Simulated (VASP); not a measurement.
# MoS2 (P6_3/mmc) in VASP: a series of runs

MoS2 is run at these levels: PBEsol; tasks: single point.

All numbers are computed with VASP 6.6.1; they aren't measurements. Logs are shortened: lines on timing, memory, paths and dates and some standing lists are left out, and cuts for length are marked.

## Step 1: The cell of the first run

The structure is hexagonal, space group P6_3/mmc (No. 194). Conventional cell: a = 3.191 Å, b = 3.191 Å, c = 12.768 Å, α = 90.00°, β = 90.00°, γ = 120.00°. Mo (site symmetry -6m2) has 6 S at 2.43 Å and 6 Mo at 3.19 Å within 3.2 Å. S (site symmetry 3m) has 3 Mo at 2.43 Å and 7 S at 3.17 to 3.19 Å within 3.2 Å.

## Step 2: Single point, PBEsol (18.77 Å³/atom)

INCAR reads:

```
ALGO     = Normal         # electronic algorithm
EDIFF    = 1E-7           # SCF threshold, eV
ENCUT    = 520            # plane-wave cutoff, eV
GGA      = PS             # functional
ISIF     = 2              # what is computed and relaxed
ISMEAR   = 1              # smearing method
LASPH    = True           # aspherical terms in the spheres
LCHARG   = False          # write CHGCAR
LREAL    = False          # projectors in reciprocal space
LWAVE    = False          # write WAVECAR
NBANDS   = 35             # bands
NELM     = 100            # most SCF steps
PREC     = Accurate       # precision mode
SIGMA    = 0.151          # smearing width, eV
```

KPOINTS reads:

```
k-points
0
Gamma
  12 12 4
```

POSCAR reads:

```
MoS2
1.0
    3.1911171232      0.0000000000      0.0000000000
   -1.5955585616      2.7635884951      0.0000000000
    0.0000000000      0.0000000000     12.7682090313
Mo S
2 4
Direct
    0.3333333333      0.6666666667      0.2500000000
    0.6666666667      0.3333333333      0.7500000000
    0.3333333333      0.6666666667      0.6259932117
    0.6666666667      0.3333333333      0.1259932117
    0.3333333333      0.6666666667      0.8740067883
    0.6666666667      0.3333333333      0.3740067883
```

Potentials or basis: VASP PAW PBE potentials, release 64 (Mo_sv, S).

The run is started by

```
> cat potpaw_PBE.64/Mo_sv/POTCAR potpaw_PBE.64/S/POTCAR > POTCAR
> mpirun -np 1 vasp_std > vasp.out
```

OUTCAR:

```text
EDIFF = 1E-7
   ENCUT = 520
   GGA = PS
   ISIF = 2
   ISMEAR = 1
   LASPH = True
   LREAL = False
   NELM = 100
   PREC = Accurate

 ion  position               nearest neighbor table
   1  0.333  0.667  0.250-   4 2.43   6 2.43   4 2.43   6 2.43   4 2.43   6 2.43
   2  0.667  0.333  0.750-   3 2.43   5 2.43   3 2.43   5 2.43   3 2.43   5 2.43
   3  0.333  0.667  0.626-   2 2.43   2 2.43   2 2.43
   4  0.667  0.333  0.126-   1 2.43   1 2.43   1 2.43
   5  0.333  0.667  0.874-   2 2.43   2 2.43   2 2.43
   6  0.667  0.333  0.374-   1 2.43   1 2.43   1 2.43

  LATTYP: Found a hexagonal cell.
 ALAT       =     3.1911171232
 C/A-ratio  =     4.0011721721

  Lattice vectors:

 A1 = (   3.1911171232,   0.0000000000,   0.0000000000)
 A2 = (  -1.5955585616,   2.7635884951,   0.0000000000)
 A3 = (   0.0000000000,   0.0000000000,  12.7682090313)

Analysis of symmetry for initial positions (statically):
=====================================================================
 Subroutine PRICEL returns:
 Original cell was already a primitive cell.

 Routine SETGRP: Setting up the symmetry group for a
 hexagonal supercell.

 Subroutine GETGRP returns: Found 24 space group operations
 (whereof 12 operations were pure point group operations)
 out of a pool of 24 trial point group operations.

The static configuration has the point symmetry D_3d.
 The point group associated with its full space group is D_6h.

Analysis of symmetry for dynamics (positions and initial velocities):
=====================================================================
 Subroutine PRICEL returns:
 Original cell was already a primitive cell.

 Routine SETGRP: Setting up the symmetry group for a
 hexagonal supercell.

 Subroutine GETGRP returns: Found 24 space group operations
 (whereof 12 operations were pure point group operations)
 out of a pool of 24 trial point group operations.

The dynamic configuration has the point symmetry D_3d.
 The point group associated with its full space group is D_6h.

 Subroutine INISYM returns: Found 24 space group operations
 (whereof 12 operations are pure point group operations),
 and found     1 'primitive' translations

----------------------------------------------------------------------------------------

                                     Primitive cell

  volume of cell :     112.6020

  direct lattice vectors                    reciprocal lattice vectors
     3.191117123  0.000000000  0.000000000     0.313369883  0.180924186  0.000000000
    -1.595558562  2.763588495  0.000000000     0.000000000  0.361848373  0.000000000
     0.000000000  0.000000000 12.768209031     0.000000000  0.000000000  0.078319520

  length of vectors
     3.191117123  3.191117123 12.768209031     0.361848373  0.361848373  0.078319520

  position of ions in fractional coordinates (direct lattice)
     0.333333333  0.666666667  0.250000000
     0.666666667  0.333333333  0.750000000
     0.333333333  0.666666667  0.625993212
     0.666666667  0.333333333  0.125993212
     0.333333333  0.666666667  0.874006788
     0.666666667  0.333333333  0.374006788

  ion indices of the primitive-cell ions
   primitive index   ion index
                 1           1
                 2           2
                 3           3
                 4           4
                 5           5
                 6           6

----------------------------------------------------------------------------------------

 KPOINTS: k-points

Automatic generation of k-mesh.
 Grid dimensions read from file:
 generate k-points for:   12   12    4

 Generating k-lattice:

  Cartesian coordinates                     Fractional coordinates (reciprocal lattice)
     0.026114157  0.015077016  0.000000000     0.083333333  0.000000000  0.000000000
     0.000000000  0.030154031  0.000000000     0.000000000  0.083333333  0.000000000
     0.000000000  0.000000000  0.019579880     0.000000000  0.000000000  0.250000000

  Length of vectors
     0.030154031  0.030154031  0.019579880

  Shift w.r.t. Gamma in fractional coordinates (k-lattice)
     0.000000000  0.000000000  0.000000000

 Subroutine IBZKPT returns following result:
 ===========================================

 Found     57 irreducible k-points:

 Following reciprocal coordinates:
            Coordinates               Weight
  0.000000  0.000000  0.000000      1.000000
  0.083333  0.000000  0.000000      6.000000
  0.166667  0.000000  0.000000      6.000000
  0.250000  0.000000  0.000000      6.000000
  0.333333  0.000000  0.000000      6.000000
  0.416667  0.000000  0.000000      6.000000
[... 16 lines left out ...]
  0.250000  0.000000  0.250000     12.000000
  0.333333  0.000000  0.250000     12.000000
 [... further k-points ...]
   k-points           NKPTS =     57   k-points in BZ     NKDIM =     57   number of bands    NBANDS=     35
   number of dos      NEDOS =    301   number of ions     NIONS =      6
   total plane-waves  NPLWV =  55296
   dimension x,y,z NGX =    24 NGY =   24 NGZ =   96
   dimension x,y,z NGXF=    48 NGYF=   48 NGZF=  192
   ions per type =               2   4
   NGX,Y,Z   is equivalent  to a cutoff of  12.50, 12.50, 12.50 a.u.
   NGXF,Y,Z  is equivalent  to a cutoff of  25.01, 25.01, 25.00 a.u.
 SYSTEM =  unknown system
   PREC   = accura    normal or accurate (medium, high low for compatibility)
   ISTART =      0    job   : 0-new  1-cont  2-samecut
   ICHARG =      2    charge: 1-file 2-atom 10-const
   ISPIN  =      1    spin polarized calculation?
   LNONCOLLINEAR =      F non collinear calculations
   LSORBIT =      F    spin-orbit coupling
   LASPH  =      T    aspherical Exc in radial PAW
   ENCUT  =  520.0 eV  38.22 Ry    6.18 a.u.   5.93  5.93 23.74*2*pi/ulx,y,z
   NELM   =    100;   NELMIN=  2; NELMDL= -5     # of ELM steps
   EDIFF  = 0.1E-06   stopping-criterion for ELM
   LREAL  =      F    real-space projection
   EDIFFG = 0.1E-05   stopping-criterion for IOM
   NSW    =      0    number of steps for IOM
   IBRION =     -1    ionic relax: 0-MD 1-quasi-New 2-CG
   NFREE  =      0    steps in history (QN), initial steepest desc. (CG)
   ISIF   =      2    stress and relaxation
   ISYM   =      2    0-nonsym 1-usesym 2-fastsym
   POTIM  = 0.5000    time-step for ionic-motion
   TEBEG  =    0.0;   TEEND  =   0.0 temperature during run
   PSTRESS=    0.0 pullay stress
   NELECT =      52.0000    total number of electrons
   NUPDOWN=      -1.0000    fix difference up-down
   EMIN   =  10.00;   EMAX   =-10.00  energy-range for DOS
   EFERMI =   0.00;   METHOD = LEGACY
   ISMEAR =     1;   SIGMA  =   0.15  broadening in eV -4-tet -1-fermi 0-gaus
   EFERMI_NEDOS =   21; number of points for ismear=-14 and -15
   IALGO  =     38    algorithm
   IMIX   =      4    mixing-type and parameters
     AMIX     =   0.40;   BMIX     =  1.00
     AMIX_MAG =   1.60;   BMIX_MAG =  1.00
  volume/ion in A,a.u.               =      18.77       126.65
  Fermi-wavevector in a.u.,A,eV,Ry     =   1.265398  2.391256 21.786095  1.601233
  Thomas-Fermi vector in A             =   2.398654
   LORBIT       =      0    0 simple, 1 ext, 2 COOP (PROOUT), +10 PAW based schemes
   GGA     = PS    functional components
   LHFCALC =     F    Hartree Fock is set to
   AEXX    =    0.0000 exact exchange contribution
   IVDW    =     0    specifies the selected vdW correction
   LEPSILON=     F    determine dielectric tensor
   LRPA    =     F    only Hartree local field effects (RPA)
 non-spin polarized calculation
 Methfessel and Paxton  Order N= 1 SIGMA  =   0.15
  energy-cutoff  :      520.00
  volume of cell :      112.60
 maximum number of plane-waves:      3066
 NGX is ok and might be reduce to    24

 number of electron      52.0000000 magnetization

 Free energy of the ion-electron system (eV)
  ---------------------------------------------------
  ext. energy  EPLUGINS =         0.00000000
  ---------------------------------------------------
  free energy    TOTEN  =       -46.79887429 eV

  energy without entropy =      -46.79931671  energy(sigma->0) =      -46.79902176

 E-fermi :   6.6736     XC(G=0): -10.6993

 val. band max:        6.6496661937   @ k =   0.0000   0.0000   0.0000
 cond. band min:       7.6617231475   @ k =   0.1667   0.1667   0.0000
 fundamental gap:      1.0120569538
 Fermi energy:         6.6736155880

 k-point     1 :       0.0000    0.0000    0.0000
  band No.  band energies     occupation
      1     -54.6437      2.00000
      2     -54.6437      2.00000
      3     -28.8084      2.00000
      4     -28.8084      2.00000
      5     -28.5989      2.00000
      6     -28.5989      2.00000
[... 27 lines left out ...]
     34       9.1333     -0.00000
     35      12.1247      0.00000

 k-point     2 :       0.0833    0.0000    0.0000
  band No.  band energies     occupation
      1     -54.6413      2.00000
      2     -54.6413      2.00000
      3     -28.8037      2.00000
      4     -28.8036      2.00000
      5     -28.6236      2.00000
      6     -28.6236      2.00000
[... 27 lines left out ...]
     34       9.0626     -0.00000
     35      12.6025      0.00000

 k-point     3 :       0.1667    0.0000    0.0000
  band No.  band energies     occupation
      1     -54.6347      2.00000
      2     -54.6347      2.00000
      3     -28.7906      2.00000
      4     -28.7906      2.00000
      5     -28.6907      2.00000
      6     -28.6907      2.00000
[... 27 lines left out ...]
     34       9.4839     -0.00000
     35      13.5322      0.00000
[... 723 lines left out ...]
 k-point    23 :       0.2500    0.0000    0.2500
  band No.  band energies     occupation
      1     -54.6257      2.00000
      2     -54.6257      2.00000
      3     -28.7812      2.00000
      4     -28.7812      2.00000
      5     -28.7727      2.00000
      6     -28.7727      2.00000
[... 27 lines left out ...]
     34       9.9000      0.00000
     35      13.9201      0.00000

 k-point    24 :       0.3333    0.0000    0.2500
  band No.  band energies     occupation
      1     -54.6166      2.00000
      2     -54.6166      2.00000
      3     -28.8704      2.00000
      4     -28.8704      2.00000
      5     -28.7548      2.00000
      6     -28.7548      2.00000
[... 27 lines left out ...]
     34      10.2148      0.00000
     35      13.3449      0.00000

 [... further k-points ...]

------------------------ aborting loop because EDIFF is reached ----------------------------------------

  FORCE on cell =-STRESS in cart. coord.  units (eV):
  Direction    XX          YY          ZZ          XY          YZ          ZX
  --------------------------------------------------------------------------------------
  -------------------------------------------------------------------------------------
  Total       -4.4098883     -4.4098883     -4.8500955      0.0000000     -0.0000000      0.0000000
  in kB      -62.7468696    -62.7468696    -69.0104355      0.0000000     -0.0000000      0.0000000
  external PRESSURE =     -64.8347249 kB  Pullay stress =       0.0000000 kB

 VOLUME and BASIS-vectors are now :
 -----------------------------------------------------------------------------
  energy-cutoff  :      520.00
  volume of cell :      112.60
      direct lattice vectors                 reciprocal lattice vectors
     3.191117123  0.000000000  0.000000000     0.313369883  0.180924186  0.000000000
    -1.595558562  2.763588495  0.000000000     0.000000000  0.361848373  0.000000000
     0.000000000  0.000000000 12.768209031     0.000000000  0.000000000  0.078319520

 POSITION                                       TOTAL-FORCE (eV/Angst)
 -----------------------------------------------------------------------------------
     -0.00000      1.84239      3.19205         0.000000     -0.000000      0.000000
      1.59556      0.92120      9.57616        -0.000000      0.000000      0.000000
     -0.00000      1.84239      7.99281         0.000000     -0.000000      0.734325
      1.59556      0.92120      1.60871        -0.000000     -0.000000      0.734325
     -0.00000      1.84239     11.15950         0.000000      0.000000     -0.734325
      1.59556      0.92120      4.77540        -0.000000     -0.000000     -0.734325
 -----------------------------------------------------------------------------------
    total drift:                               -0.000000      0.000000     -0.000000

  FREE ENERGIE OF THE ION-ELECTRON SYSTEM (eV)
  ---------------------------------------------------
  free  energy   TOTEN  =       -46.7988742940 eV

  energy  without entropy=      -46.7993167054  energy(sigma->0) =      -46.79902176
```

Wall time 5.2 min (1 thread of Intel Xeon 8259CL, shared host); peak memory 0.3 GiB.

What came out:

* Free energy: -46.7989 eV
* Pressure: -6.5 GPa
* Largest force: 0.734 eV/Å
* Band gap on the k mesh: 1.01 eV (least direct gap 1.64 eV)

Forces on the atoms (eV/Å):
```
Mo   0.000  0.000  0.000
Mo   0.000  0.000  0.000
S    0.000  0.000  0.734
S    0.000  0.000  0.734
S    0.000  0.000 -0.734
S    0.000  0.000 -0.734
```

Levels at points of the mesh, in eV from the valence-band top:
| k point | band 24 | band 25 | band 26 | band 27 | band 28 | band 29 |
| --- | --- | --- | --- | --- | --- | --- |
| (0.00, 0.00, 0.00) | -1.27 | -0.98 | 0.00 | 2.21 | 2.21 | 2.23 |
| (0.50, 0.00, 0.00) | -1.36 | -1.22 | -1.13 | 1.71 | 1.74 | 2.10 |
| (0.00, 0.00, 0.50) | -1.93 | -0.26 | -0.26 | 2.21 | 2.21 | 2.21 |
| (0.50, 0.00, 0.50) | -1.43 | -1.17 | -1.17 | 1.73 | 1.73 | 2.21 |

Caveat: the cell stands under tension; the PAW data sets were made with another functional, which shifts forces and pressure a little; this functional lacks dispersion, which binds layers or chains, so the pressure and a relaxed spacing across them are unreliable. A k mesh can miss the band edges.

(Continued in part 2 of 3.)
